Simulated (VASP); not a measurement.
# Tl (P6_3/mmc) in VASP: further runs

The runs below take Tl through single point, relaxation of cell and atoms, with PBE.

Program: VASP 6.6.1. These are calculated values, not measurements. Logs are shortened: lines on timing, memory, paths and dates and some standing lists are left out, and cuts for length are marked.

### Step 1. The cell of the first run

It takes space group P6_3/mmc (No. 194, hexagonal). Conventional cell: a = 3.539 Å, b = 3.539 Å, c = 5.817 Å, α = 90.00°, β = 90.00°, γ = 120.00°. Within 4.7 Å of Tl (site symmetry -6m2) lie 12 Tl at 3.54 to 3.55 Å.

### Step 2. Single point, PBE

Input file INCAR:

```
PREC = Accurate
ENCUT = 520
EDIFF = 1E-6
ISMEAR = -1
SIGMA = 0.1
LREAL = False
LASPH = True
NELM = 100
ALGO = Normal
ISIF = 2
LWAVE = False
LCHARG = False
GGA = PE
NBANDS = 20
```

Input file KPOINTS:

```
regular mesh
0
Gamma
  8 8 5
```

Input file POSCAR:

```
Tl
1.0
    3.5391415286      0.0000000000      0.0000000000
   -1.7695707643      3.0649864714      0.0000000000
    0.0000000000      0.0000000000      5.8172153095
Tl
2
Direct
    0.3333333333      0.6666666667      0.2500000000
    0.6666666667      0.3333333333      0.7500000000
```

Potentials or basis: VASP PAW PBE potentials, release 64 (Tl_d).

On the command line:

```sh
$ cat potpaw_PBE.64/Tl_d/POTCAR > POTCAR
$ mpirun -np 1 vasp_std > vasp.out
```

OUTCAR:

```text
PREC = Accurate
   ENCUT = 520
   EDIFF = 1E-6
   ISMEAR = -1
   LREAL = False
   LASPH = True
   NELM = 100
   ISIF = 2
   GGA = PE

 ion  position               nearest neighbor table
   1  0.333  0.667  0.250-   2 3.55   2 3.55   2 3.55   2 3.55   2 3.55   2 3.55
   2  0.667  0.333  0.750-   1 3.55   1 3.55   1 3.55   1 3.55   1 3.55   1 3.55

  LATTYP: Found a hexagonal cell.
 ALAT       =     3.5391415286
 C/A-ratio  =     1.6436797632

  Lattice vectors:

 A1 = (   3.5391415286,   0.0000000000,   0.0000000000)
 A2 = (  -1.7695707643,   3.0649864714,   0.0000000000)
 A3 = (   0.0000000000,   0.0000000000,   5.8172153095)

Analysis of symmetry for initial positions (statically):
=====================================================================
 Subroutine PRICEL returns:
 Original cell was already a primitive cell.

 Routine SETGRP: Setting up the symmetry group for a
 hexagonal supercell.

 Subroutine GETGRP returns: Found 24 space group operations
 (whereof 12 operations were pure point group operations)
 out of a pool of 24 trial point group operations.

The static configuration has the point symmetry D_3d.
 The point group associated with its full space group is D_6h.

Analysis of symmetry for dynamics (positions and initial velocities):
=====================================================================
 Subroutine PRICEL returns:
 Original cell was already a primitive cell.

 Routine SETGRP: Setting up the symmetry group for a
 hexagonal supercell.

 Subroutine GETGRP returns: Found 24 space group operations
 (whereof 12 operations were pure point group operations)
 out of a pool of 24 trial point group operations.

The dynamic configuration has the point symmetry D_3d.
 The point group associated with its full space group is D_6h.

 Subroutine INISYM returns: Found 24 space group operations
 (whereof 12 operations are pure point group operations),
 and found     1 'primitive' translations

----------------------------------------------------------------------------------------

                                     Primitive cell

  volume of cell :      63.1018

  direct lattice vectors                    reciprocal lattice vectors
     3.539141529  0.000000000  0.000000000     0.282554397  0.163132857  0.000000000
    -1.769570764  3.064986471  0.000000000     0.000000000  0.326265714  0.000000000
     0.000000000  0.000000000  5.817215309     0.000000000  0.000000000  0.171903556

  length of vectors
     3.539141529  3.539141529  5.817215309     0.326265714  0.326265714  0.171903556

  position of ions in fractional coordinates (direct lattice)
     0.333333333  0.666666667  0.250000000
     0.666666667  0.333333333  0.750000000

  ion indices of the primitive-cell ions
   primitive index   ion index
                 1           1
                 2           2

----------------------------------------------------------------------------------------

 KPOINTS: regular mesh

Automatic generation of k-mesh.
 Grid dimensions read from file:
 generate k-points for:    8    8    5

 Generating k-lattice:

  Cartesian coordinates                     Fractional coordinates (reciprocal lattice)
     0.035319300  0.020391607  0.000000000     0.125000000  0.000000000  0.000000000
     0.000000000  0.040783214  0.000000000     0.000000000  0.125000000  0.000000000
     0.000000000  0.000000000  0.034380711     0.000000000  0.000000000  0.200000000

  Length of vectors
     0.040783214  0.040783214  0.034380711

  Shift w.r.t. Gamma in fractional coordinates (k-lattice)
     0.000000000  0.000000000  0.000000000

 Subroutine IBZKPT returns following result:
 ===========================================

 Found     30 irreducible k-points:

 Following reciprocal coordinates:
            Coordinates               Weight
  0.000000  0.000000  0.000000      1.000000
  0.125000 -0.000000  0.000000      6.000000
  0.250000 -0.000000  0.000000      6.000000
  0.375000 -0.000000  0.000000      6.000000
  0.500000 -0.000000  0.000000      3.000000
  0.125000  0.125000  0.000000      6.000000
[... 16 lines left out ...]
  0.250000 -0.000000  0.400000     12.000000
  0.375000 -0.000000  0.400000     12.000000
 [... further k-points ...]
   k-points           NKPTS =     30   k-points in BZ     NKDIM =     30   number of bands    NBANDS=     20
   number of dos      NEDOS =    301   number of ions     NIONS =      2
   total plane-waves  NPLWV =  37632
   dimension x,y,z NGX =    28 NGY =   28 NGZ =   48
   dimension x,y,z NGXF=    56 NGYF=   56 NGZF=   96
   ions per type =               2
   NGX,Y,Z   is equivalent  to a cutoff of  13.15, 13.15, 13.72 a.u.
   NGXF,Y,Z  is equivalent  to a cutoff of  26.31, 26.31, 27.44 a.u.
 SYSTEM =  unknown system
   PREC   = accura    normal or accurate (medium, high low for compatibility)
   ISTART =      0    job   : 0-new  1-cont  2-samecut
   ICHARG =      2    charge: 1-file 2-atom 10-const
   ISPIN  =      1    spin polarized calculation?
   LNONCOLLINEAR =      F non collinear calculations
   LSORBIT =      F    spin-orbit coupling
   LASPH  =      T    aspherical Exc in radial PAW
   ENCUT  =  520.0 eV  38.22 Ry    6.18 a.u.   6.58  6.58 10.82*2*pi/ulx,y,z
   NELM   =    100;   NELMIN=  2; NELMDL= -5     # of ELM steps
   EDIFF  = 0.1E-05   stopping-criterion for ELM
   LREAL  =      F    real-space projection
   EDIFFG = 0.1E-04   stopping-criterion for IOM
   NSW    =      0    number of steps for IOM
   IBRION =     -1    ionic relax: 0-MD 1-quasi-New 2-CG
   NFREE  =      0    steps in history (QN), initial steepest desc. (CG)
   ISIF   =      2    stress and relaxation
   ISYM   =      2    0-nonsym 1-usesym 2-fastsym
   POTIM  = 0.5000    time-step for ionic-motion
   TEBEG  =    0.0;   TEEND  =   0.0 temperature during run
   PSTRESS=    0.0 pullay stress
   NELECT =      26.0000    total number of electrons
   NUPDOWN=      -1.0000    fix difference up-down
   EMIN   =  10.00;   EMAX   =-10.00  energy-range for DOS
   EFERMI =   0.00;   METHOD = LEGACY
   ISMEAR =    -1;   SIGMA  =   0.10  broadening in eV -4-tet -1-fermi 0-gaus
   EFERMI_NEDOS =   21; number of points for ismear=-14 and -15
   IALGO  =     38    algorithm
   IMIX   =      4    mixing-type and parameters
     AMIX     =   0.40;   BMIX     =  1.00
     AMIX_MAG =   1.60;   BMIX_MAG =  1.00
  volume/ion in A,a.u.               =      31.55       212.92
  Fermi-wavevector in a.u.,A,eV,Ry     =   1.218200  2.302065 20.191212  1.484012
  Thomas-Fermi vector in A             =   2.353495
   LORBIT       =      0    0 simple, 1 ext, 2 COOP (PROOUT), +10 PAW based schemes
   GGA     = PE    functional components
   LHFCALC =     F    Hartree Fock is set to
   AEXX    =    0.0000 exact exchange contribution
   IVDW    =     0    specifies the selected vdW correction
   LEPSILON=     F    determine dielectric tensor
   LRPA    =     F    only Hartree local field effects (RPA)
 non-spin polarized calculation
  energy-cutoff  :      520.00
  volume of cell :       63.10
 maximum number of plane-waves:      1737
 NGX is ok and might be reduce to    28
   NGX = 13   NGY = 13   NGZ = 21

 number of electron      25.9999999 magnetization

 Free energy of the ion-electron system (eV)
  ---------------------------------------------------
  ext. energy  EPLUGINS =         0.00000000
  ---------------------------------------------------
  free energy    TOTEN  =        -4.45175587 eV

  energy without entropy =       -4.41257856  energy(sigma->0) =       -4.43216722

 E-fermi :   5.6603     XC(G=0):  -9.7077

 val. band max:        5.6450404226   @ k =   0.2500   0.2500   0.0000
 cond. band min:       5.6984629816   @ k =   0.3750  -0.0000   0.4000
 fundamental gap:      0.0534225590
 Fermi energy:         5.6602699570

 k-point     1 :       0.0000    0.0000    0.0000
  band No.  band energies     occupation
      1      -6.0290      2.00000
      2      -5.8984      2.00000
      3      -5.8780      2.00000
      4      -5.8780      2.00000
      5      -5.8420      2.00000
      6      -5.8420      2.00000
[... 12 lines left out ...]
     19      15.8185      0.00000
     20      16.0956      0.00000

 k-point     2 :       0.1250   -0.0000    0.0000
  band No.  band energies     occupation
      1      -6.0016      2.00000
      2      -5.9161      2.00000
      3      -5.8548      2.00000
      4      -5.8239      2.00000
      5      -5.8221      2.00000
      6      -5.7908      2.00000
[... 12 lines left out ...]
     19      15.6596      0.00000
     20      17.0990      0.00000

 k-point     3 :       0.2500   -0.0000    0.0000
  band No.  band energies     occupation
      1      -6.0527      2.00000
      2      -5.9085      2.00000
      3      -5.8664      2.00000
      4      -5.8205      2.00000
      5      -5.8152      2.00000
      6      -5.7044      2.00000
[... 12 lines left out ...]
     19      14.4541      0.00000
     20      16.1972      0.00000

 k-point     4 :       0.3750   -0.0000    0.0000
  band No.  band energies     occupation
      1      -6.1250      2.00000
      2      -5.9674      2.00000
      3      -5.9586      2.00000
      4      -5.8575      2.00000
      5      -5.7376      2.00000
      6      -5.7114      2.00000
[... 12 lines left out ...]
     19      13.6797      0.00000
     20      15.4430      0.00000

 k-point     5 :       0.5000   -0.0000    0.0000
  band No.  band energies     occupation
      1      -6.1549      2.00000
      2      -6.0106      2.00000
      3      -5.9817      2.00000
      4      -5.8740      2.00000
      5      -5.7344      2.00000
      6      -5.7060      2.00000
[... 12 lines left out ...]
     19      13.4927      0.00000
     20      15.1718      0.00000

 k-point     6 :       0.1250    0.1250    0.0000
  band No.  band energies     occupation
      1      -5.9699      2.00000
      2      -5.9535      2.00000
      3      -5.8289      2.00000
      4      -5.8266      2.00000
      5      -5.8136      2.00000
      6      -5.7880      2.00000
[... 12 lines left out ...]
     19      15.8208      0.00000
     20      16.0443      0.00000

 k-point     7 :       0.2500    0.1250    0.0000
  band No.  band energies     occupation
      1      -6.0347      2.00000
      2      -5.9321      2.00000
      3      -5.9156      2.00000
      4      -5.8491      2.00000
      5      -5.7891      2.00000
      6      -5.6848      2.00000
[... 12 lines left out ...]
     19      14.4606      0.00000
     20      15.7282      0.00000
[... 277 lines left out ...]
 k-point    20 :       0.3750    0.2500    0.2000
  band No.  band energies     occupation
      1      -6.0056      2.00000
      2      -5.9416      2.00000
      3      -5.9036      2.00000
      4      -5.8232      2.00000
      5      -5.7940      2.00000
      6      -5.6733      2.00000
[... 12 lines left out ...]
     19      13.1666      0.00000
     20      18.6731      0.00000

 k-point    21 :       0.0000    0.0000    0.4000
  band No.  band energies     occupation
      1      -5.9707      2.00000
      2      -5.9276      2.00000
      3      -5.8988      2.00000
      4      -5.8988      2.00000
      5      -5.8817      2.00000
      6      -5.8817      2.00000
[... 12 lines left out ...]
     19      16.0080      0.00000
     20      16.0915      0.00000

 k-point    22 :       0.1250   -0.0000    0.4000
  band No.  band energies     occupation
      1      -5.9606      2.00000
      2      -5.9240      2.00000
      3      -5.8919      2.00000
      4      -5.8758      2.00000
      5      -5.8524      2.00000
      6      -5.8323      2.00000
[... 12 lines left out ...]
     19      15.1876      0.00000
     20      15.6915      0.00000

 k-point    23 :       0.2500   -0.0000    0.4000
  band No.  band energies     occupation
      1      -6.0119      2.00000
      2      -5.9654      2.00000
      3      -5.9076      2.00000
      4      -5.8536      2.00000
      5      -5.7640      2.00000
      6      -5.7169      2.00000
[... 12 lines left out ...]
     19      14.3151      0.00000
     20      14.9299      0.00000

 k-point    24 :       0.3750   -0.0000    0.4000
  band No.  band energies     occupation
      1      -6.0650      2.00000
      2      -6.0074      2.00000
      3      -5.9949      2.00000
      4      -5.9195      2.00000
      5      -5.7439      2.00000
      6      -5.6400      2.00000
[... 12 lines left out ...]
     19      13.8250      0.00000
     20      14.3884      0.00000

 [... further k-points ...]
[... 5 lines left out ...]
  --------------------------------------------------------------------------------------
  -------------------------------------------------------------------------------------
  Total       -0.0390785     -0.0390785     -0.0099453      0.0000000     -0.0000000      0.0000000
  in kB       -0.9922183     -0.9922183     -0.2525144      0.0000000     -0.0000000      0.0000000
  external PRESSURE =      -0.7456503 kB  Pullay stress =       0.0000000 kB

 VOLUME and BASIS-vectors are now :
 -----------------------------------------------------------------------------
  energy-cutoff  :      520.00
  volume of cell :       63.10
      direct lattice vectors                 reciprocal lattice vectors
     3.539141529  0.000000000  0.000000000     0.282554397  0.163132857  0.000000000
    -1.769570764  3.064986471  0.000000000     0.000000000  0.326265714  0.000000000
     0.000000000  0.000000000  5.817215309     0.000000000  0.000000000  0.171903556

 POSITION                                       TOTAL-FORCE (eV/Angst)
 -----------------------------------------------------------------------------------
     -0.00000      2.04332      1.45430         0.000000     -0.000000      0.000000
      1.76957      1.02166      4.36291        -0.000000      0.000000      0.000000
 -----------------------------------------------------------------------------------
    total drift:                               -0.000000      0.000000     -0.000000

  FREE ENERGIE OF THE ION-ELECTRON SYSTEM (eV)
  ---------------------------------------------------
  free  energy   TOTEN  =        -4.4517558702 eV

  energy  without entropy=       -4.4125785619  energy(sigma->0) =       -4.43216722
```

Run time: 18 s. Hardware: 1 thread of Intel Xeon Platinum 8488C (Sapphire Rapids), shared host; peak memory 0.19 GiB.

What came out:

```
Free energy            : -4.4518 eV
Pressure               : -0.1 GPa
Band gap on the k mesh : zero (band 13 reaches 7.29 eV, above the bottom of band 14 at 4.04 eV)
```

Levels at points of the mesh, in eV from the Fermi level:
```tsv
k point	band 10	band 11	band 12	band 13	band 14	band 15	band 16	band 17
(0.00, 0.00, 0.00)	-11.17	-9.48	-5.47	-2.60	7.59	7.59	9.38	9.38
(0.50, 0.00, 0.00)	-11.13	-5.67	-4.60	-0.98	0.26	1.27	3.48	3.84
```

Caveat: spin-orbit coupling is left out, which moves the levels of the heavy elements.

### Step 3. Relaxation of cell and atoms, PBE

This run uses another cell than the first one, of 28.57 Å³/atom, 0.906 times its volume.

Input file INCAR:

```
PREC = Accurate ; ENCUT = 600
EDIFF = 1E-7 ; ISMEAR = -1
SIGMA = 0.1 ; LREAL = F
LASPH = T ; NELM = 100
ALGO = Normal ; ISIF = 3
LWAVE = F ; LCHARG = F
GGA = PE ; IBRION = 2
NSW = 80 ; EDIFFG = -0.03
```

KPOINTS is that of step 2.

Input file POSCAR:

```
Tl
1.0
    3.4560000000      0.0000000000      0.0000000000
   -1.7280000000      2.9930000000      0.0000000000
    0.0000000000      0.0000000000      5.5250000000
Tl
2
Direct
    0.3333333333      0.6666666667      0.2500000000
    0.6666666667      0.3333333333      0.7500000000
```

Potentials or basis: VASP PAW PBE potentials, release 64 (Tl_d).

On the command line:

```sh
$ cat potpaw_PBE.64/Tl_d/POTCAR > POTCAR
$ mpirun -np 1 vasp_std > vasp.out
```

It took 86 s on 1 thread of Intel Xeon Platinum 8488C (Sapphire Rapids), shared host; peak memory 0.2 GiB.

The run converged. Its results:

* Free energy: -4.4500 eV
* Relaxed volume: 31.47 Å³/atom
* Relaxed cell: a = 3.538 Å, b = 3.538 Å, c = 5.807 Å, α = 90.00°, β = 90.00°, γ = 120.00°
* Space group after relaxing (to 0.05 Å): P6_3/mmc (No. 194)
* Energy gained by relaxing: 30.9 meV/atom
* Ionic steps: 6
* Pressure after relaxing: 0.0 GPa
* Band gap on the k mesh: zero (band 13 reaches 7.33 eV, above the bottom of band 14 at 4.06 eV)

Stress tensor (GPa, compression positive):
```
-0.01  0.00  0.00
 0.00 -0.01  0.00
 0.00  0.00  0.10
```

Step by step:
```
step  energy change (eV)  largest force (eV/Å)  pressure (GPa)  volume (Å³)
   1              0.0000                0.0000            3.46        57.15
   2             -0.0602                0.0000            0.29        62.41
   3             -0.0610                0.0000           -0.07        63.22
   4             -0.0610                0.0000           -0.02        63.10
   5             -0.0614                0.0000            0.00        63.04
   6             -0.0619                0.0000            0.02        62.94
```

Final structure:
```
Tl
1.0
     3.53771    0.00000    0.00000
    -1.76885    3.06376    0.00000
     0.00000    0.00000    5.80725
Tl
2
Direct
  0.33333 0.66667 0.25000
  0.66667 0.33333 0.75000
```

Levels at points of the mesh, in eV from the Fermi level:
| k point | band 11 | band 12 | band 13 | band 14 | band 15 | band 16 |
| --- | --- | --- | --- | --- | --- | --- |
| (0.00, 0.00, 0.00) | -9.49 | -5.45 | -2.60 | 7.59 | 7.59 | 9.39 |
| (0.50, 0.00, 0.00) | -5.67 | -4.60 | -0.98 | 0.27 | 1.27 | 3.49 |

Caveat: spin-orbit coupling is left out, which moves the levels of the heavy elements; the volume moved by +10 % from the deposited cell, more than functionals usually miss. Zero-point motion and thermal expansion aren't in these numbers.
